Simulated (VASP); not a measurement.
# Mg5NiSe6 (P-3m1) in VASP: single point with PBE

Aim: the single point of Mg5NiSe6 with PBE.

Program: VASP 6.6.1. These are calculated values, not measurements. Logs are shortened: lines on timing, memory, paths and dates and some standing lists are left out, and cuts for length are marked.

### 1 The cell of the first run

Symmetry: P-3m1, No. 164, trigonal system. Conventional cell: a = 3.854 Å, b = 3.854 Å, c = 18.849 Å, α = 90.00°, β = 90.00°, γ = 120.00°. Mg (site symmetry 3m) has 6 Se at 2.75 to 2.76 Å and 1 Ni at 2.96 Å and 1 Mg at 3.23 Å within 3.6 Å. Mg (site symmetry -3m) has 6 Se at 2.75 Å and 2 Mg at 3.23 Å within 3.6 Å. Mg (site symmetry 3m) has 6 Se at 2.75 Å and 2 Mg at 3.23 Å within 3.6 Å. Within 3.4 Å of Ni (site symmetry -3m) lie 6 Se at 2.59 Å and 2 Mg at 2.96 Å. Se (site symmetry 3m) has 6 Mg at 2.75 Å within 3.6 Å. Se (site symmetry 3m) has 6 Mg at 2.75 Å within 3.6 Å. Within 3.5 Å of Se (site symmetry 3m) lie 3 Ni at 2.59 Å and 3 Mg at 2.76 Å and 3 Se at 3.47 Å.

### 2 Single point, PBE, collinear spin

INCAR

```
SYSTEM = Mg5NiSe6
  ALGO = Normal
  EDIFF = 1E-6
  ENCUT = 520
  GGA = PE
  ISIF = 2
  ISMEAR = 0
  ISPIN = 2
  KPAR = 4
  LASPH = .TRUE.
  LCHARG = .TRUE.
  LMAXMIX = 4
  LORBIT = 11
  LREAL = .FALSE.
  LVHAR = .TRUE.
  LWAVE = .FALSE.
  MAGMOM = 0 0 0 0 0 1.36 0 0 0 0 0.22 0.22
  NBANDS = 44
  NELM = 150
  PREC = Accurate
  SIGMA = 0.02
```

KPOINTS

```
k-points
0
G
  12 12 2
  0 0 0
```

POSCAR

```
Mg5NiSe6
1.0
    3.8536813502      0.0000000000      0.0000000000
   -1.9268406751      3.3373859473      0.0000000000
    0.0000000000      0.0000000000     18.8490529069
Mg Ni Se
5 1 6
Direct
    0.0000000000      0.0000000000      0.6568283229
    0.0000000000      0.0000000000      0.0000000000
    0.0000000000      0.0000000000      0.3431716771
    0.0000000000      0.0000000000      0.8284068789
    0.0000000000      0.0000000000      0.1715931211
    0.0000000000      0.0000000000      0.5000000000
    0.3333333333      0.6666666667      0.7426242887
    0.3333333333      0.6666666667      0.0857850651
    0.6666666667      0.3333333333      0.9142149349
    0.6666666667      0.3333333333      0.2573757113
    0.3333333333      0.6666666667      0.4293827189
    0.6666666667      0.3333333333      0.5706172811
```

Potentials or basis: VASP PAW PBE potentials, release 64 (Mg, Ni, Se).

Started as:

```bash
cat potpaw_PBE.64/Mg/POTCAR potpaw_PBE.64/Ni/POTCAR potpaw_PBE.64/Se/POTCAR > POTCAR
mpirun -np 4 vasp_std > vasp.out
```

OUTCAR:

```text
SYSTEM = Mg5NiSe6
   EDIFF = 1E-6
   ENCUT = 520
   GGA = PE
   ISIF = 2
   ISMEAR = 0
   ISPIN = 2
   LASPH = .TRUE.
   LORBIT = 11
   LREAL = .FALSE.
   NELM = 150
   PREC = Accurate

 ion  position               nearest neighbor table
   1  0.000  0.000  0.657-   7 2.75   7 2.75   7 2.75  12 2.76  12 2.76  12 2.76   6 2.96   4 3.23

   2  0.000  0.000  0.000-   8 2.75   9 2.75   8 2.75   9 2.75   9 2.75   8 2.75   4 3.23   5 3.23

   3  0.000  0.000  0.343-  10 2.75  10 2.75  10 2.75  11 2.76  11 2.76  11 2.76   6 2.96   5 3.23
[... 7 lines left out ...]
   7  0.333  0.667  0.743-   4 2.75   4 2.75   4 2.75   1 2.75   1 2.75   1 2.75
   8  0.333  0.667  0.086-   2 2.75   2 2.75   2 2.75   5 2.75   5 2.75   5 2.75
   9  0.667  0.333  0.914-   2 2.75   2 2.75   2 2.75   4 2.75   4 2.75   4 2.75
  10  0.667  0.333  0.257-   5 2.75   5 2.75   5 2.75   3 2.75   3 2.75   3 2.75
  11  0.333  0.667  0.429-   6 2.59   6 2.59   6 2.59   3 2.76   3 2.76   3 2.76
  12  0.667  0.333  0.571-   6 2.59   6 2.59   6 2.59   1 2.76   1 2.76   1 2.76

  LATTYP: Found a hexagonal cell.
 ALAT       =     3.8536813502
 C/A-ratio  =     4.8911809758

  Lattice vectors:

 A1 = (   3.8536813502,   0.0000000000,   0.0000000000)
 A2 = (  -1.9268406751,   3.3373859473,   0.0000000000)
 A3 = (   0.0000000000,   0.0000000000,  18.8490529069)

Analysis of symmetry for initial positions (statically):
=====================================================================
 Subroutine PRICEL returns:
 Original cell was already a primitive cell.

 Routine SETGRP: Setting up the symmetry group for a
 hexagonal supercell.

 Subroutine GETGRP returns: Found 12 space group operations
 (whereof 12 operations were pure point group operations)
 out of a pool of 24 trial point group operations.

The static configuration has the point symmetry D_3d.

Analysis of symmetry for dynamics (positions and initial velocities):
=====================================================================
 Subroutine PRICEL returns:
 Original cell was already a primitive cell.

 Routine SETGRP: Setting up the symmetry group for a
 hexagonal supercell.

 Subroutine GETGRP returns: Found 12 space group operations
 (whereof 12 operations were pure point group operations)
 out of a pool of 24 trial point group operations.

The dynamic configuration has the point symmetry D_3d.

Analysis of structural, dynamic, and magnetic symmetry:
=====================================================================
 Subroutine PRICEL returns:
 Original cell was already a primitive cell.

 Routine SETGRP: Setting up the symmetry group for a
 hexagonal supercell.

 Subroutine GETGRP returns: Found 12 space group operations
 (whereof 12 operations were pure point group operations)
 out of a pool of 24 trial point group operations.

The overall configuration has the point symmetry D_3d.

 Subroutine INISYM returns: Found 12 space group operations
 (whereof 12 operations are pure point group operations),
 and found     1 'primitive' translations

----------------------------------------------------------------------------------------

                                     Primitive cell

  volume of cell :     242.4219

  direct lattice vectors                    reciprocal lattice vectors
     3.853681350  0.000000000  0.000000000     0.259492135  0.149817854  0.000000000
    -1.926840675  3.337385947  0.000000000     0.000000000  0.299635708  0.000000000
     0.000000000  0.000000000 18.849052907     0.000000000  0.000000000  0.053053063

  length of vectors
     3.853681350  3.853681350 18.849052907     0.299635708  0.299635708  0.053053063

  position of ions in fractional coordinates (direct lattice)
     0.000000000  0.000000000  0.656828323
     0.000000000  0.000000000  0.000000000
     0.000000000  0.000000000  0.343171677
     0.000000000  0.000000000  0.828406879
     0.000000000  0.000000000  0.171593121
     0.000000000  0.000000000  0.500000000
     0.333333333  0.666666667  0.742624289
     0.333333333  0.666666667  0.085785065
     0.666666667  0.333333333  0.914214935
     0.666666667  0.333333333  0.257375711
     0.333333333  0.666666667  0.429382719
[... 86 lines left out ...]
   ENCUT  =  520.0 eV  38.22 Ry    6.18 a.u.   7.17  7.17 35.05*2*pi/ulx,y,z
   NELM   =    150;   NELMIN=  2; NELMDL= -5     # of ELM steps
   EDIFF  = 0.1E-05   stopping-criterion for ELM
   LREAL  =      F    real-space projection
   EDIFFG = 0.1E-04   stopping-criterion for IOM
   NSW    =      0    number of steps for IOM
   IBRION =     -1    ionic relax: 0-MD 1-quasi-New 2-CG
   NFREE  =      0    steps in history (QN), initial steepest desc. (CG)
   ISIF   =      2    stress and relaxation
   ISYM   =      2    0-nonsym 1-usesym 2-fastsym
   POTIM  = 0.5000    time-step for ionic-motion
   TEBEG  =    0.0;   TEEND  =   0.0 temperature during run
   PSTRESS=    0.0 pullay stress
   NELECT =      56.0000    total number of electrons
   NUPDOWN=      -1.0000    fix difference up-down
   EMIN   =  10.00;   EMAX   =-10.00  energy-range for DOS
   EFERMI =   0.00;   METHOD = LEGACY
   ISMEAR =     0;   SIGMA  =   0.02  broadening in eV -4-tet -1-fermi 0-gaus
   EFERMI_NEDOS =   21; number of points for ismear=-14 and -15
   IALGO  =     38    algorithm
   IMIX   =      4    mixing-type and parameters
     AMIX     =   0.40;   BMIX     =  1.00
     AMIX_MAG =   1.60;   BMIX_MAG =  1.00
  volume/ion in A,a.u.               =      20.20       136.33
  Fermi-wavevector in a.u.,A,eV,Ry     =   1.004493  1.898217 13.728363  1.009006
  Thomas-Fermi vector in A             =   2.137112
   LORBIT       =     11    0 simple, 1 ext, 2 COOP (PROOUT), +10 PAW based schemes
   GGA     = PE    functional components
   LHFCALC =     F    Hartree Fock is set to
   AEXX    =    0.0000 exact exchange contribution
   IVDW    =     0    specifies the selected vdW correction
   LEPSILON=     F    determine dielectric tensor
   LRPA    =     F    only Hartree local field effects (RPA)
 spin polarized calculation
 Gauss-broadening in eV      SIGMA  =   0.02
  energy-cutoff  :      520.00
  volume of cell :      242.42
 maximum number of plane-waves:      6576
 NGX is ok and might be reduce to    30

 number of electron      55.9999982 magnetization       1.9993366

 Free energy of the ion-electron system (eV)
  ---------------------------------------------------
  ext. energy  EPLUGINS =         0.00000000
  ---------------------------------------------------
  free energy    TOTEN  =       -46.22544778 eV

  energy without entropy =      -46.22544778  energy(sigma->0) =      -46.22544778

 E-fermi :   4.2129     XC(G=0):  -9.5842

 val. band max:        4.0656799792   @ k =   0.0000   0.0000   0.5000
 cond. band min:       4.3033116888   @ k =   0.2500   0.0000   0.0000
 fundamental gap:      0.2376317096
 Fermi energy:         4.2128587448

 spin component 1

 k-point     1 :       0.0000    0.0000    0.0000
  band No.  band energies     occupation
      1      -9.8936      1.00000
      2      -9.4615      1.00000
      3      -9.3586      1.00000
      4      -8.9233      1.00000
      5      -8.8534      1.00000
      6      -8.5545      1.00000
[... 1021 lines left out ...]
     39       9.2183      0.00000
     40       9.5913      0.00000

 [... further k-points ...]

 spin component 2

 k-point     1 :       0.0000    0.0000    0.0000
  band No.  band energies     occupation
      1      -9.6999      1.00000
      2      -9.4361      1.00000
      3      -9.3141      1.00000
      4      -8.8956      1.00000
      5      -8.7674      1.00000
      6      -8.4129      1.00000
[... 1021 lines left out ...]
     39       9.3224      0.00000
     40       9.6832      0.00000

 [... further k-points ...]

 [bands above 40 left out]

------------------------ aborting loop because EDIFF is reached ----------------------------------------

  FORCE on cell =-STRESS in cart. coord.  units (eV):
  Direction    XX          YY          ZZ          XY          YZ          ZX
  --------------------------------------------------------------------------------------
  -------------------------------------------------------------------------------------
  Total       -0.1232753     -0.1232753     -0.2118062      0.0000000     -0.0000000      0.0000000
  in kB       -0.8147323     -0.8147323     -1.3998369      0.0000000     -0.0000000      0.0000000
  external PRESSURE =      -1.0097671 kB  Pullay stress =       0.0000000 kB

 VOLUME and BASIS-vectors are now :
 -----------------------------------------------------------------------------
  energy-cutoff  :      520.00
  volume of cell :      242.42
      direct lattice vectors                 reciprocal lattice vectors
     3.853681350  0.000000000  0.000000000     0.259492135  0.149817854  0.000000000
    -1.926840675  3.337385947  0.000000000     0.000000000  0.299635708  0.000000000
     0.000000000  0.000000000 18.849052907     0.000000000  0.000000000  0.053053063

 POSITION                                       TOTAL-FORCE (eV/Angst)
 -----------------------------------------------------------------------------------
      0.00000      0.00000     12.38059         0.000000      0.000000     -0.002058
      0.00000      0.00000      0.00000         0.000000      0.000000      0.000000
      0.00000      0.00000      6.46846         0.000000     -0.000000      0.002058
      0.00000      0.00000     15.61469         0.000000      0.000000      0.000528
      0.00000      0.00000      3.23437         0.000000      0.000000     -0.000528
      0.00000      0.00000      9.42453         0.000000      0.000000      0.000000
     -0.00000      2.22492     13.99776         0.000000      0.000000     -0.000077
     -0.00000      2.22492      1.61697         0.000000      0.000000      0.000061
      1.92684      1.11246     17.23209        -0.000000      0.000000     -0.000061
      1.92684      1.11246      4.85129        -0.000000     -0.000000      0.000077
     -0.00000      2.22492      8.09346        -0.000000      0.000000     -0.019256
      1.92684      1.11246     10.75560        -0.000000     -0.000000      0.019256
 -----------------------------------------------------------------------------------
    total drift:                               -0.000000      0.000000     -0.000000

  FREE ENERGIE OF THE ION-ELECTRON SYSTEM (eV)
  ---------------------------------------------------
  free  energy   TOTEN  =       -46.2254477770 eV

  energy  without entropy=      -46.2254477770  energy(sigma->0) =      -46.22544778

 total charge

# of ion       s       p       d       tot
------------------------------------------
    1        0.144   0.123   0.034   0.300
    2        0.142   0.122   0.033   0.297
    3        0.144   0.123   0.034   0.300
    4        0.142   0.122   0.033   0.297
    5        0.142   0.122   0.033   0.297
    6        0.348   0.347   8.269   8.964
    7        1.437   2.476   0.013   3.927
    8        1.436   2.480   0.013   3.929
    9        1.436   2.480   0.013   3.929
   10        1.437   2.476   0.013   3.927
   11        1.448   2.385   0.032   3.864
   12        1.448   2.385   0.032   3.864
--------------------------------------------------
tot          9.703  15.640   8.553  33.895

 magnetization (x)

# of ion       s       p       d       tot
------------------------------------------
    1        0.004   0.006   0.002   0.012
    2        0.000   0.000   0.000   0.000
    3        0.004   0.006   0.002   0.012
    4        0.001   0.001   0.000   0.002
    5        0.001   0.001   0.000   0.002
    6       -0.003  -0.003   1.209   1.203
    7        0.001   0.016   0.001   0.018
    8        0.000   0.003   0.000   0.003
    9        0.000   0.003   0.000   0.003
   10        0.001   0.016   0.001   0.018
   11        0.020   0.180   0.003   0.202
   12        0.020   0.180   0.003   0.202
--------------------------------------------------
tot          0.050   0.407   1.222   1.678
```

It took 7.2 min on 4 MPI ranks of Intel Xeon Platinum 8259CL at 2.50GHz (Skylake/Cascade Lake), shared host; peak memory 0.84 GiB.

What came out:

```
Free energy                                           : -46.2254 eV
Pressure                                              : -0.1 GPa
Largest force                                         : 0.019 eV/Å
Band gap on the k mesh                                : 0.24 eV (least direct gap 0.37 eV)
Net moment                                            : 2.00 μB per cell
Site moments                                          : Mg +0.01, +0.00 (each value once); Ni +1.20; Se +0.02, +0.00, +0.20 (each value once) μB
Valence electrons inside the program's atomic spheres : Mg 0.30; Ni 8.96; Se 3.93, 3.86 (each value once)
```

Forces in eV/Å, atoms in the order of the input:
```
Mg   0.000  0.000 -0.002
Mg   0.000  0.000  0.000
Mg   0.000  0.000  0.002
Mg   0.000  0.000  0.001
Mg   0.000  0.000 -0.001
Ni   0.000  0.000  0.000
Se   0.000  0.000  0.000
Se   0.000  0.000  0.000
Se   0.000  0.000  0.000
Se   0.000  0.000  0.000
Se   0.000  0.000 -0.019
Se   0.000  0.000  0.019
```

Caveat: a cell with one magnetic atom can't hold antiferromagnetic order, which such compounds often take. A k mesh can miss the band edges.
